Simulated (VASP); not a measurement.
Crystal: SnSe4.

```
Sn Se
1.0
     4.23007    0.00000    0.00000
    -2.11504    3.66335    0.00000
     0.00000    0.00000    8.84244
Sn Se
1 4
Direct
  0.00000 0.00000 0.00000
  0.00000 0.00000 0.50000
  0.00000 0.00000 0.24859
  0.00000 0.00000 0.75141
  0.33333 0.66667 0.00000
```

The cell was generated, and may not be a known phase.

```yaml
Program: VASP 6.6.1
Task: relaxation of cell and atoms
Functional: PBE
Potentials_or_basis: VASP PAW PBE potentials, release 64 (Sn_d, Se)
Cutoff: 600 eV
k_mesh: 6 × 6 × 2
Occupations: gaussian, width 0.1 eV
Spin: no spin polarisation
```

At the start: pressure 28.8 GPa; volume 27.40 Å³/atom.

**Question.** Where does the relaxation end?

**Answer.** Over 11 steps the energy falls by 924.5 meV/atom and the volume is 40.46 Å³/atom (+47.7 %); space group P-6m2 (No. 187, to 0.1 Å) before and after.

Step by step:
```
step  energy change (eV)  largest force (eV/Å)  pressure (GPa)  volume (Å³)
   1              0.0000                5.0607           28.83       137.02
   2             -1.8186                1.6865           -3.56       253.48
   3             -4.0769                0.8739            0.49       182.62
   4             -4.1132                0.8377            1.20       179.24
   5             -4.1252                0.8028            2.40       174.55
   6             -4.5542                0.1284            1.36       188.62
   7             -4.5890                0.3510            1.30       196.07
   8             -4.5917                0.2564            1.29       194.72
   9             -4.6082                0.2157           -0.72       206.44
  10             -4.6218                0.0365            0.03       201.57
  11             -4.6224                0.0089            0.00       202.32
```

Final structure:
```
CELL_PARAMETERS angstrom
4.78908 0.00000 0.00000
-2.39454 4.14747 0.00000
0.00000 0.00000 10.18585
ATOMIC_POSITIONS crystal
Sn 0.00000 0.00000 0.00000
Se 0.00000 0.00000 0.50000
Se 0.00000 0.00000 0.26913
Se 0.00000 0.00000 0.73087
Se 0.33333 0.66667 0.00000
```

Caveat: the volume moved by over 15 % at a fixed basis, so the end points are rough.

Run time: the PBE cell relaxation behind this (5 atoms in its input) took 4.5 min of wall time on one MPI rank of Intel Xeon 6975P-C (Granite Rapids). The command was `mpirun -np 1 vasp_std > vasp.out`. The host was shared with other jobs.
